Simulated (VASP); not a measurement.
A run of VASP 6.6.1 is set up as follows.

The input INCAR:

```
SYSTEM = ZrO2
PREC     = Accurate       ! precision mode
ENCUT    = 600            ! plane-wave cutoff, eV
EDIFF    = 1E-6           ! SCF threshold, eV
ISMEAR   = 0              ! smearing method
SIGMA    = 0.05           ! smearing width, eV
LREAL    = .False.        ! projectors in reciprocal space
LASPH    = .True.         ! aspherical terms in the spheres
NELM     = 200            ! most SCF steps
ALGO     = Normal         ! electronic algorithm
ISIF     = 2              ! what is computed and relaxed
LWAVE    = .False.        ! write WAVECAR
LCHARG   = .False.        ! write CHGCAR
MAGMOM   = 0 0 0 0 0 0 0 0 0 ! initial moments
LORBIT   = 11             ! projections on sites
LSORBIT  = .True.         ! spin-orbit coupling
GGA_COMPAT= .False.      
LORBMOM  = .True.       
LMAXMIX  = 4              ! l up to which the mixer works
GGA      = PE             ! functional
NBANDS   = 37             ! bands
```

File KPOINTS:

```
regular mesh
0
Gamma
  8 8 8
  0 0 0
```

The input POSCAR:

```
ZrO2
1.0
    0.0000000000      2.6110500000      2.4969750000
    2.6110500000      0.0000000000      2.4969750000
    2.6110500000      2.6110500000      0.0000000000
Zr O
1 2
Direct
    0.0000000000      0.0000000000      0.0000000000
    0.2500000000      0.2500000000      0.2500000000
    0.7500000000      0.7500000000      0.7500000000
```

Potentials or basis: VASP PAW PBE potentials, release 64 (Zr_sv, O).

The run is started by

```bash
$ cat potpaw_PBE.64/Zr_sv/POTCAR potpaw_PBE.64/O/POTCAR > POTCAR
$ mpirun -np 1 vasp_ncl > vasp.out
```

(1) Predict the net moment.

(2) What does it give for the pressure?

## Answers

(1) 0.00 μB per cell.

(2) -3.7 GPa.

Caveat: the stress differs along the axes, from -10 to 9 GPa.

The PBE single point with spin-orbit coupling behind this (3 atoms in its input) took 6.8 min on one MPI rank of Intel Xeon 8259CL. The host was shared with other jobs.
